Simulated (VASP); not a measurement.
# Si5N (P6/mmm) in VASP: a series of runs

The runs below take Si5N through single point, with PBE.

Program: VASP 6.6.1. These are calculated values, not measurements. Logs are shortened: lines on timing, memory, paths and dates and some standing lists are left out, and cuts for length are marked.

## (1) The cell of the first run

Symmetry: P6/mmm, No. 191, hexagonal system. The conventional cell has a = 4.523 Å, b = 4.523 Å, c = 4.615 Å, α = 90.00°, β = 90.00°, γ = 120.00°. Si (site symmetry -6m2) has 5 Si at 2.31 to 2.61 Å and 3 N at 2.61 Å within 3.0 Å. Within 3.0 Å of Si (site symmetry -6m2) lie 8 Si at 2.31 to 2.61 Å. Si (site symmetry 6/mmm) has 2 N at 2.31 Å and 6 Si at 2.61 Å within 3.0 Å. N (site symmetry 6/mmm) has 8 Si at 2.31 to 2.61 Å within 3.0 Å.

The cell was generated, and may not be a known phase.

## (2) Single point, PBE

Contents of INCAR:

```
  PREC = Accurate
  ENCUT = 600
  EDIFF = 1E-6
  ISMEAR = 0
  SIGMA = 0.2
  LREAL = False
  LASPH = True
  NELM = 120
  ALGO = Normal
  ISIF = 2
  LWAVE = False
  LCHARG = False
  GGA = PE
  NBANDS = 22
  GGA_COMPAT = False
```

Contents of KPOINTS:

```
regular mesh
0
Gamma
  5 5 2
```

Contents of POSCAR:

```
Si5N
1.0
    4.5234611088      0.0000000036      0.0000000000
   -2.2617305575      3.9174322315      0.0000000000
    0.0000000000      0.0000000000      4.6146331618
Si N
5 1
Direct
    0.3333333333      0.6666666667      0.0000000000
    0.6666666667      0.3333333333      0.0000000000
    0.3333333333      0.6666666667      0.5000000000
    0.6666666667      0.3333333333      0.5000000000
    0.0000000000      0.0000000000      0.5000000000
    0.0000000000      0.0000000000      0.0000000000
```

Potentials or basis: VASP PAW PBE potentials, release 64 (Si, N).

Started as:

```console
cat potpaw_PBE.64/Si/POTCAR potpaw_PBE.64/N/POTCAR > POTCAR
mpirun -np 1 vasp_std > vasp.out
```

OUTCAR:

```text
PREC = Accurate
   ENCUT = 600
   EDIFF = 1E-6
   ISMEAR = 0
   LREAL = False
   LASPH = True
   NELM = 120
   ISIF = 2
   GGA = PE

 ion  position               nearest neighbor table
   1  0.333  0.667  0.000-   3 2.31   3 2.31   2 2.61   2 2.61   2 2.61
   2  0.667  0.333  0.000-   4 2.31   4 2.31   1 2.61   1 2.61   1 2.61
   3  0.333  0.667  0.500-   1 2.31   1 2.31   5 2.61   4 2.61   4 2.61   5 2.61   5 2.61   4 2.61

   4  0.667  0.333  0.500-   2 2.31   2 2.31   5 2.61   3 2.61   3 2.61   5 2.61   5 2.61   3 2.61

   5  0.000  0.000  0.500-   6 2.31   6 2.31   3 2.61   4 2.61   4 2.61   3 2.61   4 2.61   3 2.61

   6  0.000  0.000  0.000-   5 2.31   5 2.31

  LATTYP: Found a hexagonal cell.
 ALAT       =     4.5234611088
 C/A-ratio  =     1.0201553746

  Lattice vectors:

 A1 = (   4.5234611088,   0.0000000036,   0.0000000000)
 A2 = (  -2.2617305575,   3.9174322315,   0.0000000000)
 A3 = (   0.0000000000,   0.0000000000,   4.6146331618)

Analysis of symmetry for initial positions (statically):
=====================================================================
 Subroutine PRICEL returns:
 Original cell was already a primitive cell.

 Routine SETGRP: Setting up the symmetry group for a
 hexagonal supercell.

 Subroutine GETGRP returns: Found 24 space group operations
 (whereof 24 operations were pure point group operations)
 out of a pool of 24 trial point group operations.

The static configuration has the point symmetry D_6h.

Analysis of symmetry for dynamics (positions and initial velocities):
=====================================================================
 Subroutine PRICEL returns:
 Original cell was already a primitive cell.

 Routine SETGRP: Setting up the symmetry group for a
 hexagonal supercell.

 Subroutine GETGRP returns: Found 24 space group operations
 (whereof 24 operations were pure point group operations)
 out of a pool of 24 trial point group operations.

The dynamic configuration has the point symmetry D_6h.

 Subroutine INISYM returns: Found 24 space group operations
 (whereof 24 operations are pure point group operations),
 and found     1 'primitive' translations

----------------------------------------------------------------------------------------

                                     Primitive cell

  volume of cell :      81.7729

  direct lattice vectors                    reciprocal lattice vectors
     4.523461109  0.000000004  0.000000000     0.221069658  0.127634627  0.000000000
    -2.261730557  3.917432231  0.000000000    -0.000000000  0.255269253  0.000000000
     0.000000000  0.000000000  4.614633162     0.000000000  0.000000000  0.216701949

  length of vectors
     4.523461109  4.523461109  4.614633162     0.255269253  0.255269253  0.216701949

  position of ions in fractional coordinates (direct lattice)
     0.333333333  0.666666667  0.000000000
     0.666666667  0.333333333  0.000000000
     0.333333333  0.666666667  0.500000000
     0.666666667  0.333333333  0.500000000
     0.000000000  0.000000000  0.500000000
     0.000000000  0.000000000  0.000000000

  ion indices of the primitive-cell ions
   primitive index   ion index
                 1           1
                 2           2
                 3           3
                 4           4
                 5           5
                 6           6

----------------------------------------------------------------------------------------

 KPOINTS: regular mesh

Automatic generation of k-mesh.
 Grid dimensions read from file:
 generate k-points for:    5    5    2

 Generating k-lattice:

  Cartesian coordinates                     Fractional coordinates (reciprocal lattice)
     0.044213932  0.025526925  0.000000000     0.200000000 -0.000000000  0.000000000
    -0.000000000  0.051053851  0.000000000     0.000000000  0.200000000  0.000000000
     0.000000000  0.000000000  0.108350974     0.000000000  0.000000000  0.500000000

  Length of vectors
     0.051053851  0.051053851  0.108350974

  Shift w.r.t. Gamma in fractional coordinates (k-lattice)
     0.000000000  0.000000000  0.000000000

 Subroutine IBZKPT returns following result:
 ===========================================

 Found     10 irreducible k-points:

 Following reciprocal coordinates:
            Coordinates               Weight
  0.000000  0.000000  0.000000      1.000000
  0.200000 -0.000000  0.000000      6.000000
  0.400000  0.000000  0.000000      6.000000
  0.200000  0.200000  0.000000      6.000000
  0.400000  0.200000  0.000000      6.000000
  0.000000  0.000000  0.500000      1.000000
  0.200000 -0.000000  0.500000      6.000000
  0.400000  0.000000  0.500000      6.000000
  0.200000  0.200000  0.500000      6.000000
  0.400000  0.200000  0.500000      6.000000
   k-points           NKPTS =     10   k-points in BZ     NKDIM =     10   number of bands    NBANDS=     22
   number of dos      NEDOS =    301   number of ions     NIONS =      6
   total plane-waves  NPLWV =  51840
   dimension x,y,z NGX =    36 NGY =   36 NGZ =   40
   dimension x,y,z NGXF=    72 NGYF=   72 NGZF=   80
   ions per type =               5   1
   NGX,Y,Z   is equivalent  to a cutoff of  13.23, 13.23, 14.41 a.u.
   NGXF,Y,Z  is equivalent  to a cutoff of  26.46, 26.46, 28.82 a.u.
 SYSTEM =  unknown system
   PREC   = accura    normal or accurate (medium, high low for compatibility)
   ISTART =      0    job   : 0-new  1-cont  2-samecut
   ICHARG =      2    charge: 1-file 2-atom 10-const
   ISPIN  =      1    spin polarized calculation?
   LNONCOLLINEAR =      F non collinear calculations
   LSORBIT =      F    spin-orbit coupling
   LASPH  =      T    aspherical Exc in radial PAW
   ENCUT  =  600.0 eV  44.10 Ry    6.64 a.u.   9.03  9.03  9.22*2*pi/ulx,y,z
   NELM   =    120;   NELMIN=  2; NELMDL= -5     # of ELM steps
   EDIFF  = 0.1E-05   stopping-criterion for ELM
   LREAL  =      F    real-space projection
[... 7 lines left out ...]
   TEBEG  =    0.0;   TEEND  =   0.0 temperature during run
   PSTRESS=    0.0 pullay stress
   NELECT =      25.0000    total number of electrons
   NUPDOWN=      -1.0000    fix difference up-down
   EMIN   =  10.00;   EMAX   =-10.00  energy-range for DOS
   EFERMI =   0.00;   METHOD = LEGACY
   ISMEAR =     0;   SIGMA  =   0.20  broadening in eV -4-tet -1-fermi 0-gaus
   EFERMI_NEDOS =   21; number of points for ismear=-14 and -15
   IALGO  =     38    algorithm
   IMIX   =      4    mixing-type and parameters
     AMIX     =   0.40;   BMIX     =  1.00
     AMIX_MAG =   1.60;   BMIX_MAG =  1.00
  volume/ion in A,a.u.               =      13.63        91.97
  Fermi-wavevector in a.u.,A,eV,Ry     =   1.102855  2.084093 16.548611  1.216289
  Thomas-Fermi vector in A             =   2.239304
   LORBIT       =      0    0 simple, 1 ext, 2 COOP (PROOUT), +10 PAW based schemes
   GGA     = PE    functional components
   LHFCALC =     F    Hartree Fock is set to
   AEXX    =    0.0000 exact exchange contribution
   IVDW    =     0    specifies the selected vdW correction
   LEPSILON=     F    determine dielectric tensor
   LRPA    =     F    only Hartree local field effects (RPA)
 non-spin polarized calculation
 Gauss-broadening in eV      SIGMA  =   0.20
  energy-cutoff  :      600.00
  volume of cell :       81.77
 maximum number of plane-waves:      2748
   NGX = 19   NGY = 19   NGZ = 19

 number of electron      24.9999998 magnetization

 Free energy of the ion-electron system (eV)
  ---------------------------------------------------
  ext. energy  EPLUGINS =         0.00000000
  ---------------------------------------------------
  free energy    TOTEN  =       -31.41393251 eV

  energy without entropy =      -31.35138017  energy(sigma->0) =      -31.38265634

 E-fermi :   9.0896     XC(G=0): -11.1142

 val. band max:        9.0496399388   @ k =   0.4000   0.0000   0.0000
 cond. band min:       9.1096148339   @ k =   0.2000  -0.0000   0.5000
 fundamental gap:      0.0599748951
 Fermi energy:         9.0896106264

 k-point     1 :       0.0000    0.0000    0.0000
  band No.  band energies     occupation
      1      -6.1002      2.00000
      2      -2.3884      2.00000
      3       1.7276      2.00000
      4       1.9429      2.00000
      5       2.7820      2.00000
      6       4.3686      2.00000
[... 14 lines left out ...]
     21      14.4782      0.00000
     22      16.0324      0.00000

 k-point     2 :       0.2000   -0.0000    0.0000
  band No.  band energies     occupation
      1      -5.8218      2.00000
      2      -2.4598      2.00000
      3       0.8143      2.00000
      4       1.6805      2.00000
      5       2.2700      2.00000
      6       3.0257      2.00000
[... 14 lines left out ...]
     21      15.5805      0.00000
     22      15.8147      0.00000

 k-point     3 :       0.4000    0.0000    0.0000
  band No.  band energies     occupation
      1      -5.1745      2.00000
      2      -2.8400      2.00000
      3      -0.6783      2.00000
      4       1.9316      2.00000
      5       2.3282      2.00000
      6       3.2281      2.00000
[... 14 lines left out ...]
     21      15.4185      0.00000
     22      16.9128      0.00000
[... 126 lines left out ...]
 k-point     9 :       0.2000    0.2000    0.5000
  band No.  band energies     occupation
      1      -4.7965      2.00000
      2      -2.6636      2.00000
      3      -0.6912      2.00000
      4       0.8492      2.00000
      5       1.0953      2.00000
      6       1.3536      2.00000
[... 14 lines left out ...]
     21      14.4524      0.00000
     22      14.7111      0.00000

 k-point    10 :       0.4000    0.2000    0.5000
  band No.  band energies     occupation
      1      -4.5834      2.00000
      2      -1.3120      2.00000
      3      -1.0810      2.00000
      4      -0.7653      2.00000
      5       0.4596      2.00000
      6       0.6297      2.00000
[... 14 lines left out ...]
     21      15.0564      0.00000
     22      15.2631      0.00000

------------------------ aborting loop because EDIFF is reached ----------------------------------------

  FORCE on cell =-STRESS in cart. coord.  units (eV):
  Direction    XX          YY          ZZ          XY          YZ          ZX
  --------------------------------------------------------------------------------------
  -------------------------------------------------------------------------------------
  Total       -0.0171563     -0.0171563     -0.0715003     -0.0000000     -0.0000000      0.0000000
  in kB       -0.3361429     -0.3361429     -1.4009050     -0.0000000     -0.0000000      0.0000000
  external PRESSURE =      -0.6910636 kB  Pullay stress =       0.0000000 kB

 VOLUME and BASIS-vectors are now :
 -----------------------------------------------------------------------------
  energy-cutoff  :      600.00
  volume of cell :       81.77
      direct lattice vectors                 reciprocal lattice vectors
     4.523461109  0.000000004  0.000000000     0.221069658  0.127634627  0.000000000
    -2.261730557  3.917432231  0.000000000    -0.000000000  0.255269253  0.000000000
     0.000000000  0.000000000  4.614633162     0.000000000  0.000000000  0.216701949

 POSITION                                       TOTAL-FORCE (eV/Angst)
 -----------------------------------------------------------------------------------
     -0.00000      2.61162      0.00000         0.000000      0.000000      0.000000
      2.26173      1.30581      0.00000         0.000000      0.000000     -0.000000
     -0.00000      2.61162      2.30732         0.000000     -0.000000     -0.000000
      2.26173      1.30581      2.30732        -0.000000      0.000000      0.000000
      0.00000      0.00000      2.30732         0.000000      0.000000      0.000000
      0.00000      0.00000      0.00000         0.000000      0.000000      0.000000
 -----------------------------------------------------------------------------------
    total drift:                               -0.000000     -0.000000     -0.000000

  FREE ENERGIE OF THE ION-ELECTRON SYSTEM (eV)
  ---------------------------------------------------
  free  energy   TOTEN  =       -31.4139325148 eV

  energy  without entropy=      -31.3513801664  energy(sigma->0) =      -31.38265634
```

Wall time 36 s (1 thread of Intel Xeon 8481C, shared host); peak memory 0.21 GiB.

What came out:

```
Free energy            : -31.4139 eV
Pressure               : -0.1 GPa
Band gap on the k mesh : zero (an odd number of electrons rules out a gap without spin polarisation)
```

Levels at points of the mesh, in eV from the Fermi level:
```
           k point  band 10  band 11  band 12  band 13  band 14  band 15  band 16  band 17
(0.00, 0.00, 0.00)    -2.48    -1.55    -1.23    -1.12    -1.12     0.33     0.33     2.28
(0.00, 0.00, 0.50)    -3.49    -3.21    -3.21    -2.63    -2.63    -1.01     0.56     4.13
```

Caveat: the k points lie up to 0.68 Å⁻¹ apart, too coarse for converged energies and pressures of a metal; an odd number of electrons without spin polarisation forces a metal; a magnetic or distorted state may lie lower.

(Part 1 of 2 ends here.)

The gap in the log of VASP goes by the Fermi energy; the results here count the filled bands.